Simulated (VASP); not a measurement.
# Rb2PCl4 (P1) in VASP: single point with PBE

Aim: the single point of Rb2PCl4 with PBE.

Everything below comes from runs of VASP 6.6.1. Logs are shortened: lines on timing, memory, paths and dates and some standing lists are left out, and cuts for length are marked.

## 1. The cell of the first run

The typed cell holds 7 atoms: a = 5.142 Å, b = 5.142 Å, c = 8.682 Å, α = 72.78°, β = 72.78°, γ = 90.00°.

## 2. Single point, PBE

The input, INCAR:

```
ALGO     = Normal         # electronic algorithm
EDIFF    = 1E-6           # SCF threshold, eV
ENCUT    = 400            # plane-wave cutoff, eV
GGA      = PE             # functional
GGA_COMPAT= F            
ISIF     = 2              # what is computed and relaxed
ISMEAR   = -1             # smearing method
LASPH    = T              # aspherical terms in the spheres
LCHARG   = F              # write CHGCAR
LREAL    = F              # projectors in reciprocal space
LWAVE    = F              # write WAVECAR
NBANDS   = 34             # bands
NELM     = 120            # most SCF steps
PREC     = Accurate       # precision mode
SIGMA    = 0.1            # smearing width, eV
```

The input, KPOINTS:

```
k-points
0
Gamma
  3 3 2
```

The input, POSCAR:

```
Rb2PCl4
1.0
    0.0000000000      5.1419480000      0.0000000000
    5.1419480000      0.0000000000      0.0000000000
    2.5709740000      2.5709740000     -7.8844210000
Rb P Cl
2 1 4
Direct
    0.3722053831      0.3583186227      0.2709180547
    0.6373033101      0.6415602570      0.7267415071
   -0.0061560024     -0.0002115626     -0.0223880739
    0.6197497309      0.1675674063      0.6816113701
    0.1454134756      0.6325957653      0.7136927366
    0.3448536252      0.8337870022      0.3281140112
    0.8380404820      0.3548302279      0.2989448433
```

Potentials or basis: VASP PAW PBE potentials, release 64 (Rb_sv, P, Cl).

On the command line:

```
$ cat potpaw_PBE.64/Rb_sv/POTCAR potpaw_PBE.64/P/POTCAR potpaw_PBE.64/Cl/POTCAR > POTCAR
$ mpirun -np 1 vasp_std > vasp.out
```

OUTCAR:

```text
EDIFF = 1E-6
   ENCUT = 400
   GGA = PE
   ISIF = 2
   ISMEAR = -1
   LASPH = T
   LREAL = F
   NELM = 120
   PREC = Accurate

 ion  position               nearest neighbor table
   1  0.372  0.358  0.271-   7 2.48   6 2.59   6 2.63   7 2.68   4 3.99   3 4.22   3 4.25   2 4.29
                             3 4.37   2 5.07   2 5.10   2 5.12   2 5.16
   2  0.637  0.642  0.727-   5 2.57   5 2.58   4 2.59   4 2.62   3 4.03   6 4.03   6 4.09   3 4.14
                             3 4.15   3 4.25   1 4.29   1 5.07   1 5.10   1 5.12   1 5.16
   3  0.994  1.000  0.978-   2 4.03   2 4.14   2 4.15   1 4.22   2 4.25   1 4.25   1 4.37
   4  0.620  0.168  0.682-   2 2.59   2 2.62   1 3.99
   5  0.145  0.633  0.714-   2 2.57   2 2.58
   6  0.345  0.834  0.328-   1 2.59   1 2.63   2 4.03   2 4.09
   7  0.838  0.355  0.299-   1 2.48   1 2.68

  LATTYP: Found a body centered tetragonal cell.
 ALAT       =     5.1419480000
 C/A-ratio  =     3.0667058477

  Lattice vectors:

 A1 = (  -2.5709740000,   2.5709740000,   7.8844210000)
 A2 = (   2.5709740000,  -2.5709740000,   7.8844210000)
 A3 = (   2.5709740000,   2.5709740000,  -7.8844210000)

Analysis of symmetry for initial positions (statically):
=====================================================================
 Subroutine PRICEL returns:
 Original cell was already a primitive cell.

 Routine SETGRP: Setting up the symmetry group for a
 body centered tetragonal supercell.

 Subroutine GETGRP returns: Found  1 space group operations
 (whereof  1 operations were pure point group operations)
 out of a pool of 16 trial point group operations.

The static configuration has the point symmetry C_1 .

Analysis of symmetry for dynamics (positions and initial velocities):
=====================================================================
 Subroutine PRICEL returns:
 Original cell was already a primitive cell.

 Routine SETGRP: Setting up the symmetry group for a
 body centered tetragonal supercell.

 Subroutine GETGRP returns: Found  1 space group operations
 (whereof  1 operations were pure point group operations)
 out of a pool of 16 trial point group operations.

The dynamic configuration has the point symmetry C_1 .

 Subroutine INISYM returns: Found  1 space group operations
 (whereof  1 operations are pure point group operations),
[... 112 lines left out ...]
   NELM   =    120;   NELMIN=  2; NELMDL= -5     # of ELM steps
   EDIFF  = 0.1E-05   stopping-criterion for ELM
   LREAL  =      F    real-space projection
   EDIFFG = 0.1E-04   stopping-criterion for IOM
   NSW    =      0    number of steps for IOM
   IBRION =     -1    ionic relax: 0-MD 1-quasi-New 2-CG
   NFREE  =      0    steps in history (QN), initial steepest desc. (CG)
   ISIF   =      2    stress and relaxation
   ISYM   =      2    0-nonsym 1-usesym 2-fastsym
   POTIM  = 0.5000    time-step for ionic-motion
   TEBEG  =    0.0;   TEEND  =   0.0 temperature during run
   PSTRESS=    0.0 pullay stress
   NELECT =      51.0000    total number of electrons
   NUPDOWN=      -1.0000    fix difference up-down
   EMIN   =  10.00;   EMAX   =-10.00  energy-range for DOS
   EFERMI =   0.00;   METHOD = LEGACY
   ISMEAR =    -1;   SIGMA  =   0.10  broadening in eV -4-tet -1-fermi 0-gaus
   EFERMI_NEDOS =   21; number of points for ismear=-14 and -15
   IALGO  =     38    algorithm
   IMIX   =      4    mixing-type and parameters
     AMIX     =   0.40;   BMIX     =  1.00
     AMIX_MAG =   1.60;   BMIX_MAG =  1.00
  volume/ion in A,a.u.               =      29.78       200.97
  Fermi-wavevector in a.u.,A,eV,Ry     =   1.023898  1.934886 14.263888  1.048366
  Thomas-Fermi vector in A             =   2.157656
   LORBIT       =      0    0 simple, 1 ext, 2 COOP (PROOUT), +10 PAW based schemes
   GGA     = PE    functional components
   LHFCALC =     F    Hartree Fock is set to
   AEXX    =    0.0000 exact exchange contribution
   IVDW    =     0    specifies the selected vdW correction
   LEPSILON=     F    determine dielectric tensor
   LRPA    =     F    only Hartree local field effects (RPA)
 non-spin polarized calculation
  energy-cutoff  :      400.00
  volume of cell :      208.46
 maximum number of plane-waves:      3797
 NGX is ok and might be reduce to    36

 number of electron      50.9999998 magnetization

 Free energy of the ion-electron system (eV)
  ---------------------------------------------------
  ext. energy  EPLUGINS =         0.00000000
  ---------------------------------------------------
  free energy    TOTEN  =       -12.95422599 eV

  energy without entropy =      -12.60362745  energy(sigma->0) =      -12.77892672

 E-fermi :   0.1364     XC(G=0):  -7.9297

 val. band max:        0.1081760550   @ k =  -0.3333   0.3333   0.5000
 cond. band min:       0.1378477057   @ k =   0.0000   0.0000   0.5000
 fundamental gap:      0.0296716507
 Fermi energy:         0.1364008938

 k-point     1 :       0.0000    0.0000    0.0000
  band No.  band energies     occupation
      1     -24.2806      2.00000
      2     -24.2209      2.00000
      3     -13.9483      2.00000
      4     -13.7546      2.00000
      5     -13.3955      2.00000
      6     -13.2183      2.00000
[... 359 lines left out ...]
     33       8.3181      0.00000
     34       8.5068      0.00000

------------------------ aborting loop because EDIFF is reached ----------------------------------------

  FORCE on cell =-STRESS in cart. coord.  units (eV):
  Direction    XX          YY          ZZ          XY          YZ          ZX
  --------------------------------------------------------------------------------------
  -------------------------------------------------------------------------------------
  Total       21.5944242     26.1457932     -2.4141156      0.0880443     -1.1189698     -0.2219202
  in kB      165.9690254    200.9496422    -18.5542530      0.6766853     -8.6001058     -1.7056201
  external PRESSURE =     116.1214715 kB  Pullay stress =       0.0000000 kB

 VOLUME and BASIS-vectors are now :
 -----------------------------------------------------------------------------
  energy-cutoff  :      400.00
  volume of cell :      208.46
      direct lattice vectors                 reciprocal lattice vectors
     0.000000000  5.141948000  0.000000000     0.000000000  0.194478824  0.063416198
     5.141948000  0.000000000  0.000000000     0.194478824  0.000000000  0.063416198
     2.570974000  2.570974000 -7.884421000     0.000000000  0.000000000 -0.126832395

 POSITION                                       TOTAL-FORCE (eV/Angst)
 -----------------------------------------------------------------------------------
      2.53898      2.61038     -2.13603         0.236312     -1.855142      0.949958
      5.16730      5.14541     -5.72994         0.458291      0.502148     -0.617924
      7.65428      7.62371     -7.70790        -0.036674      0.156421      0.364945
      2.61403      4.93913     -5.37411        -0.372069     -0.486141     -0.115596
      5.08766      2.58259     -5.62705        -0.132310     -0.282997     -0.877478
      5.13086      2.61679     -2.58699        -0.312763      0.075626     -0.167662
      2.59310      5.07774     -2.35701         0.159213      1.890085      0.463757
 -----------------------------------------------------------------------------------
    total drift:                               -0.000132      0.000203      0.000470

  FREE ENERGIE OF THE ION-ELECTRON SYSTEM (eV)
  ---------------------------------------------------
  free  energy   TOTEN  =       -12.9542259945 eV

  energy  without entropy=      -12.6036274487  energy(sigma->0) =      -12.77892672
```

OSZICAR:

```text
N       E                     dE             d eps       ncg     rms          rms(c)
DAV:   1     0.315025576090E+03    0.31503E+03   -0.19197E+04   680   0.104E+03
DAV:   2     0.107525889731E+02   -0.30427E+03   -0.29232E+03   938   0.230E+02
DAV:   3    -0.166260006354E+02   -0.27379E+02   -0.27232E+02   894   0.729E+01
[... 12 lines left out ...]
DAV:  16    -0.129542449444E+02    0.28378E-03   -0.10820E-03   856   0.715E-02    0.860E-02
DAV:  17    -0.129542129777E+02    0.31967E-04   -0.94188E-05   824   0.290E-02    0.158E-02
DAV:  18    -0.129542284428E+02   -0.15465E-04   -0.28705E-05   728   0.195E-02    0.251E-02
DAV:  19    -0.129542266880E+02    0.17548E-05   -0.40434E-06   768   0.807E-03    0.150E-02
DAV:  20    -0.129542259945E+02    0.69354E-06   -0.56161E-06   688   0.590E-03
   1 F= -.12954226E+02 E0= -.12778927E+02  d E =-.350599E+00
```

stdout:

```text
POSCAR found type information on POSCAR RbP Cl
 POSCAR found :  3 types and       7 ions
 scaLAPACK will be used
 LDA part: xc-table for (Slater+PW92), standard interpolation
 -----------------------------------------------------------------------------
|                                                                             |
|           W    W    AA    RRRRR   N    N  II  N    N   GGGG   !!!           |
|           W    W   A  A   R    R  NN   N  II  NN   N  G    G  !!!           |
|           W    W  A    A  R    R  N N  N  II  N N  N  G       !!!           |
|           W WW W  AAAAAA  RRRRR   N  N N  II  N  N N  G  GGG   !            |
|           WW  WW  A    A  R   R   N   NN  II  N   NN  G    G                |
|           W    W  A    A  R    R  N    N  II  N    N   GGGG   !!!           |
|                                                                             |
|     Your reciprocal lattice and k-lattice belong to different lattice       |
|     classes:                                                                |
|                                                                             |
|        The reciprocal lattice is body-centered tetragonal,                  |
|        whereas your k-lattice is base-centered monoclinic.                  |
|                                                                             |
|     Results are often still useful ...                                      |
|                                                                             |
 -----------------------------------------------------------------------------

 POSCAR, INCAR and KPOINTS ok, starting setup
 FFT: planning ... GRIDC
 FFT: planning ... GRID_SOFT
 FFT: planning ... GRID
 WAVECAR not read
 entering main loop
```

Wall time 80 s (1 thread of Intel Xeon 8481C, shared host); peak memory 0.27 GiB.

What came out:

```
Free energy            : -12.9542 eV
Pressure               : 11.6 GPa
Largest force          : 2.098 eV/Å
Band gap on the k mesh : zero (an odd number of electrons rules out a gap without spin polarisation)
```

Forces on the atoms (eV/Å):
```
Rb   0.236 -1.855  0.950
Rb   0.458  0.502 -0.618
P   -0.037  0.156  0.365
Cl  -0.372 -0.486 -0.116
Cl  -0.132 -0.283 -0.877
Cl  -0.313  0.076 -0.168
Cl   0.159  1.890  0.464
```

Stress tensor (GPa, compression positive):
```
16.60  0.07 -0.17
 0.07 20.09 -0.86
-0.17 -0.86 -1.86
```

Caveat: the k points lie up to 0.43 Å⁻¹ apart, too coarse for converged energies and pressures of a metal; an odd number of electrons without spin polarisation forces a metal; a magnetic or distorted state may lie lower.

The gap in the log of VASP goes by the Fermi energy; the results here count the filled bands.